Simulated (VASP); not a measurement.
# Co (P6_3/mmc) in VASP: single point with PBE

Aim: the single point of Co with PBE.

Everything below comes from runs of VASP 6.6.1. Logs are shortened: lines on timing, memory, paths and dates and some standing lists are left out, and cuts for length are marked.

### 1 The cell of the first run

It takes space group P6_3/mmc (No. 194, hexagonal). The conventional cell has a = 2.494 Å, b = 2.494 Å, c = 4.033 Å, α = 90.00°, β = 90.00°, γ = 120.00°. Within 3.3 Å of Co (site symmetry -6m2) lie 12 Co at 2.48 to 2.49 Å.

### 2 Single point, PBE, collinear spin, ferromagnetic start

INCAR

```
PREC = Accurate
ENCUT = 600
EDIFF = 1E-6
ISMEAR = 0
SIGMA = 0.1
LREAL = False
LASPH = True
NELM = 200
ALGO = Normal
ISIF = 2
LWAVE = False
LCHARG = True
ISPIN = 2
MAGMOM = 1.78 1.78
LORBIT = 11
LMAXMIX = 4
GGA = PE
LELF = True
LVHAR = True
NBANDS = 20
GGA_COMPAT = False
```

KPOINTS

```
regular mesh
0
Gamma
  21 21 10
```

POSCAR

```
Co
1.0
    2.4937108987      0.0000000000      0.0000000000
   -1.2468554494      2.1596169880      0.0000000000
    0.0000000000      0.0000000000      4.0327533281
Co
2
Direct
    0.3333333333      0.6666666667      0.2500000000
    0.6666666667      0.3333333333      0.7500000000
```

Potentials or basis: VASP PAW PBE potentials, release 64 (Co).

Run with:

```console
$ cat potpaw_PBE.64/Co/POTCAR > POTCAR
$ mpirun -np 1 vasp_std > vasp.out
```

OUTCAR:

```text
PREC = Accurate
   ENCUT = 600
   EDIFF = 1E-6
   ISMEAR = 0
   LREAL = False
   LASPH = True
   NELM = 200
   ISIF = 2
   ISPIN = 2
   LORBIT = 11
   GGA = PE

 ion  position               nearest neighbor table
   1  0.333  0.667  0.250-   2 2.48   2 2.48   2 2.48   2 2.48   2 2.48   2 2.48
   2  0.667  0.333  0.750-   1 2.48   1 2.48   1 2.48   1 2.48   1 2.48   1 2.48

  LATTYP: Found a hexagonal cell.
 ALAT       =     2.4937108987
 C/A-ratio  =     1.6171695485

  Lattice vectors:

 A1 = (   2.4937108987,   0.0000000000,   0.0000000000)
 A2 = (  -1.2468554494,   2.1596169880,   0.0000000000)
 A3 = (   0.0000000000,   0.0000000000,   4.0327533281)

Analysis of symmetry for initial positions (statically):
=====================================================================
 Subroutine PRICEL returns:
 Original cell was already a primitive cell.

 Routine SETGRP: Setting up the symmetry group for a
 hexagonal supercell.

 Subroutine GETGRP returns: Found 24 space group operations
 (whereof 12 operations were pure point group operations)
 out of a pool of 24 trial point group operations.

The static configuration has the point symmetry D_3d.
 The point group associated with its full space group is D_6h.

Analysis of symmetry for dynamics (positions and initial velocities):
=====================================================================
 Subroutine PRICEL returns:
 Original cell was already a primitive cell.

 Routine SETGRP: Setting up the symmetry group for a
 hexagonal supercell.

 Subroutine GETGRP returns: Found 24 space group operations
 (whereof 12 operations were pure point group operations)
 out of a pool of 24 trial point group operations.

The dynamic configuration has the point symmetry D_3d.
 The point group associated with its full space group is D_6h.

Analysis of structural, dynamic, and magnetic symmetry:
=====================================================================
 Subroutine PRICEL returns:
 Original cell was already a primitive cell.

 Routine SETGRP: Setting up the symmetry group for a
 hexagonal supercell.

 Subroutine GETGRP returns: Found 24 space group operations
 (whereof 12 operations were pure point group operations)
 out of a pool of 24 trial point group operations.

The overall configuration has the point symmetry D_3d.
 The point group associated with its full space group is D_6h.

 Subroutine INISYM returns: Found 24 space group operations
 (whereof 12 operations are pure point group operations),
 and found     1 'primitive' translations

----------------------------------------------------------------------------------------

                                     Primitive cell

  volume of cell :      21.7182

  direct lattice vectors                    reciprocal lattice vectors
     2.493710899  0.000000000  0.000000000     0.401008794  0.231522535  0.000000000
    -1.246855449  2.159616988  0.000000000     0.000000000  0.463045070  0.000000000
     0.000000000  0.000000000  4.032753328     0.000000000  0.000000000  0.247969543

  length of vectors
     2.493710899  2.493710899  4.032753328     0.463045070  0.463045070  0.247969543

  position of ions in fractional coordinates (direct lattice)
     0.333333333  0.666666667  0.250000000
     0.666666667  0.333333333  0.750000000

  ion indices of the primitive-cell ions
   primitive index   ion index
                 1           1
                 2           2

----------------------------------------------------------------------------------------

 KPOINTS: regular mesh

Automatic generation of k-mesh.
 Grid dimensions read from file:
 generate k-points for:   21   21   10

 Generating k-lattice:

  Cartesian coordinates                     Fractional coordinates (reciprocal lattice)
     0.019095657  0.011024883  0.000000000     0.047619048  0.000000000  0.000000000
     0.000000000  0.022049765  0.000000000     0.000000000  0.047619048  0.000000000
     0.000000000  0.000000000  0.024796954     0.000000000  0.000000000  0.100000000

  Length of vectors
     0.022049765  0.022049765  0.024796954

  Shift w.r.t. Gamma in fractional coordinates (k-lattice)
     0.000000000  0.000000000  0.000000000

 Subroutine IBZKPT returns following result:
 ===========================================

 Found    288 irreducible k-points:

 Following reciprocal coordinates:
            Coordinates               Weight
  0.000000  0.000000  0.000000      1.000000
  0.047619  0.000000  0.000000      6.000000
  0.095238  0.000000  0.000000      6.000000
  0.142857  0.000000  0.000000      6.000000
  0.190476  0.000000  0.000000      6.000000
  0.238095  0.000000  0.000000      6.000000
[... 16 lines left out ...]
  0.142857  0.095238  0.000000     12.000000
  0.190476  0.095238  0.000000     12.000000
 [... further k-points ...]
   k-points           NKPTS =    288   k-points in BZ     NKDIM =    288   number of bands    NBANDS=     20
   number of dos      NEDOS =    301   number of ions     NIONS =      2
   total plane-waves  NPLWV =  12800
   dimension x,y,z NGX =    20 NGY =   20 NGZ =   32
   dimension x,y,z NGXF=    40 NGYF=   40 NGZF=   64
   ions per type =               2
   NGX,Y,Z   is equivalent  to a cutoff of  13.33, 13.33, 13.19 a.u.
   NGXF,Y,Z  is equivalent  to a cutoff of  26.67, 26.67, 26.38 a.u.
 SYSTEM =  unknown system
   PREC   = accura    normal or accurate (medium, high low for compatibility)
   ISTART =      0    job   : 0-new  1-cont  2-samecut
   ICHARG =      2    charge: 1-file 2-atom 10-const
   ISPIN  =      2    spin polarized calculation?
   LNONCOLLINEAR =      F non collinear calculations
   LSORBIT =      F    spin-orbit coupling
   LASPH  =      T    aspherical Exc in radial PAW
   ENCUT  =  600.0 eV  44.10 Ry    6.64 a.u.   4.98  4.98  8.05*2*pi/ulx,y,z
   NELM   =    200;   NELMIN=  2; NELMDL= -5     # of ELM steps
   EDIFF  = 0.1E-05   stopping-criterion for ELM
   LREAL  =      F    real-space projection
   EDIFFG = 0.1E-04   stopping-criterion for IOM
   NSW    =      0    number of steps for IOM
   IBRION =     -1    ionic relax: 0-MD 1-quasi-New 2-CG
   NFREE  =      0    steps in history (QN), initial steepest desc. (CG)
   ISIF   =      2    stress and relaxation
   ISYM   =      2    0-nonsym 1-usesym 2-fastsym
   POTIM  = 0.5000    time-step for ionic-motion
   TEBEG  =    0.0;   TEEND  =   0.0 temperature during run
   PSTRESS=    0.0 pullay stress
   NELECT =      18.0000    total number of electrons
   NUPDOWN=      -1.0000    fix difference up-down
   EMIN   =  10.00;   EMAX   =-10.00  energy-range for DOS
   EFERMI =   0.00;   METHOD = LEGACY
   ISMEAR =     0;   SIGMA  =   0.10  broadening in eV -4-tet -1-fermi 0-gaus
   EFERMI_NEDOS =   21; number of points for ismear=-14 and -15
   IALGO  =     38    algorithm
   IMIX   =      4    mixing-type and parameters
     AMIX     =   0.40;   BMIX     =  1.00
     AMIX_MAG =   1.60;   BMIX_MAG =  1.00
  volume/ion in A,a.u.               =      10.86        73.28
  Fermi-wavevector in a.u.,A,eV,Ry     =   1.537768  2.905960 32.174113  2.364731
  Thomas-Fermi vector in A             =   2.644231
   LORBIT       =     11    0 simple, 1 ext, 2 COOP (PROOUT), +10 PAW based schemes
   GGA     = PE    functional components
   LHFCALC =     F    Hartree Fock is set to
   AEXX    =    0.0000 exact exchange contribution
   IVDW    =     0    specifies the selected vdW correction
   LEPSILON=     F    determine dielectric tensor
   LRPA    =     F    only Hartree local field effects (RPA)
 spin polarized calculation
 Gauss-broadening in eV      SIGMA  =   0.10
  energy-cutoff  :      600.00
  volume of cell :       21.72
 maximum number of plane-waves:       756
 NGX is ok and might be reduce to    20

 number of electron      17.9999994 magnetization       3.2057095

 Free energy of the ion-electron system (eV)
  ---------------------------------------------------
  ext. energy  EPLUGINS =         0.00000000
  ---------------------------------------------------
  free energy    TOTEN  =       -14.07370271 eV

  energy without entropy =      -14.06445365  energy(sigma->0) =      -14.06907818

 E-fermi :  10.2345     XC(G=0): -13.3989

 val. band max:       10.2310893427   @ k =   0.2381   0.0952   0.4000
 cond. band min:      10.2368522692   @ k =   0.2381   0.1905   0.0000
 fundamental gap:      0.0057629265
 Fermi energy:        10.2344978284

 spin component 1

 k-point     1 :       0.0000    0.0000    0.0000
  band No.  band energies     occupation
      1       1.3433      1.00000
      2       5.1204      1.00000
      3       7.6339      1.00000
      4       7.6549      1.00000
      5       7.6549      1.00000
      6       7.9657      1.00000
[... 12 lines left out ...]
     19      36.1185      0.00000
     20      36.1185      0.00000

 k-point     2 :       0.0476    0.0000    0.0000
  band No.  band energies     occupation
      1       1.4231      1.00000
      2       5.1690      1.00000
      3       7.5238      1.00000
      4       7.6921      1.00000
      5       7.7546      1.00000
      6       7.9471      1.00000
[... 12 lines left out ...]
     19      37.2380      0.00000
     20      37.6901      0.00000
[... 465 lines left out ...]
      3       6.9677      1.00000
      4       7.1161      1.00000
      5       7.7174      1.00000
      6       7.8348      1.00000
[... 12 lines left out ...]
     19      35.3263      0.00000
     20      37.4426      0.00000

 k-point    24 :       0.1905    0.0952    0.0000
  band No.  band energies     occupation
      1       3.3942      1.00000
      2       6.0033      1.00000
      3       6.7594      1.00000
      4       6.8481      1.00000
      5       7.6802      1.00000
      6       7.7148      1.00000
[... 12 lines left out ...]
     19      35.2560      0.00000
     20      36.2883      0.00000

 [... further k-points ...]

 spin component 2

 k-point     1 :       0.0000    0.0000    0.0000
  band No.  band energies     occupation
      1       1.3329      1.00000
      2       6.0577      1.00000
      3       9.2594      1.00000
      4       9.2851      1.00000
      5       9.2851      1.00000
      6       9.6496      1.00000
[... 12 lines left out ...]
     19      36.4036      0.00000
     20      36.4036      0.00000

 k-point     2 :       0.0476    0.0000    0.0000
  band No.  band energies     occupation
      1       1.4129      1.00000
      2       6.1129      1.00000
      3       9.1297      1.00000
      4       9.3261      1.00000
      5       9.3984      1.00000
      6       9.6252      1.00000
[... 12 lines left out ...]
     19      37.5349      0.00000
     20      37.9172      0.00000
[... 465 lines left out ...]
      3       8.2166      1.00000
      4       8.4325      1.00000
      5       9.3075      1.00000
      6       9.5047      1.00000
[... 12 lines left out ...]
     19      35.4420      0.00000
     20      37.8991      0.00000

 k-point    24 :       0.1905    0.0952    0.0000
  band No.  band energies     occupation
      1       3.4242      1.00000
      2       7.1394      1.00000
      3       7.8884      1.00000
      4       8.2435      1.00000
      5       9.2391      1.00000
      6       9.3569      1.00000
[... 12 lines left out ...]
     19      35.4639      0.00000
     20      36.7094      0.00000

 [... further k-points ...]

------------------------ aborting loop because EDIFF is reached ----------------------------------------

  FORCE on cell =-STRESS in cart. coord.  units (eV):
  Direction    XX          YY          ZZ          XY          YZ          ZX
  --------------------------------------------------------------------------------------
  -------------------------------------------------------------------------------------
  Total       -0.1140001     -0.1140001     -0.1316300      0.0000000      0.0000000     -0.0000000
  in kB       -8.4099082     -8.4099082     -9.7104878      0.0000000      0.0000000     -0.0000000
  external PRESSURE =      -8.8434347 kB  Pullay stress =       0.0000000 kB

 VOLUME and BASIS-vectors are now :
 -----------------------------------------------------------------------------
  energy-cutoff  :      600.00
  volume of cell :       21.72
      direct lattice vectors                 reciprocal lattice vectors
     2.493710899  0.000000000  0.000000000     0.401008794  0.231522535  0.000000000
    -1.246855449  2.159616988  0.000000000     0.000000000  0.463045070  0.000000000
     0.000000000  0.000000000  4.032753328     0.000000000  0.000000000  0.247969543

 POSITION                                       TOTAL-FORCE (eV/Angst)
 -----------------------------------------------------------------------------------
     -0.00000      1.43974      1.00819         0.000000     -0.000000      0.000000
      1.24686      0.71987      3.02456        -0.000000      0.000000      0.000000
 -----------------------------------------------------------------------------------
    total drift:                               -0.000000      0.000000     -0.000000

  FREE ENERGIE OF THE ION-ELECTRON SYSTEM (eV)
  ---------------------------------------------------
  free  energy   TOTEN  =       -14.0737027085 eV

  energy  without entropy=      -14.0644536537  energy(sigma->0) =      -14.06907818

 total charge

# of ion       s       p       d       tot
------------------------------------------
    1        0.488   0.521   7.262   8.271
    2        0.488   0.521   7.262   8.271
--------------------------------------------------
tot          0.976   1.041  14.525  16.542

 magnetization (x)

# of ion       s       p       d       tot
------------------------------------------
    1       -0.015  -0.055   1.694   1.624
    2       -0.015  -0.055   1.694   1.624
--------------------------------------------------
tot         -0.030  -0.110   3.388   3.248
```

Run time: 5.4 min. Hardware: 1 thread of Oxide Virtual Turin-like, shared host; peak memory 0.28 GiB.

Results:

| Quantity | Value |
| --- | --- |
| Free energy | -14.0737 eV |
| Pressure | -0.9 GPa |
| Net moment | 3.21 μB per cell |
| Site moments | Co +1.62 μB |
| Valence electrons inside the program's atomic spheres | Co 8.27 |

Stress tensor (GPa, compression positive):
```
-0.84  0.00  0.00
 0.00 -0.84  0.00
 0.00  0.00 -0.97
```

Levels at points of the mesh, in eV from the Fermi level:
Spin up:
```csv
k point,band 8,band 9,band 10,band 11,band 12,band 13,band 14,band 15
"(0.00, 0.00, 0.00)",-1.93,-1.93,-0.83,-0.83,-0.06,6.36,21.98,24.53
"(0.00, 0.00, 0.50)",-2.65,-1.14,-1.14,-1.14,-1.14,15.02,15.02,22.71
```
Spin down:
```csv
k point,band 4,band 5,band 6,band 7,band 8,band 9,band 10,band 11
"(0.00, 0.00, 0.00)",-0.95,-0.95,-0.58,-0.58,-0.16,-0.16,-0.13,1.05
"(0.00, 0.00, 0.50)",-1.52,-1.01,-1.01,-1.01,-1.01,0.71,0.71,0.71
```
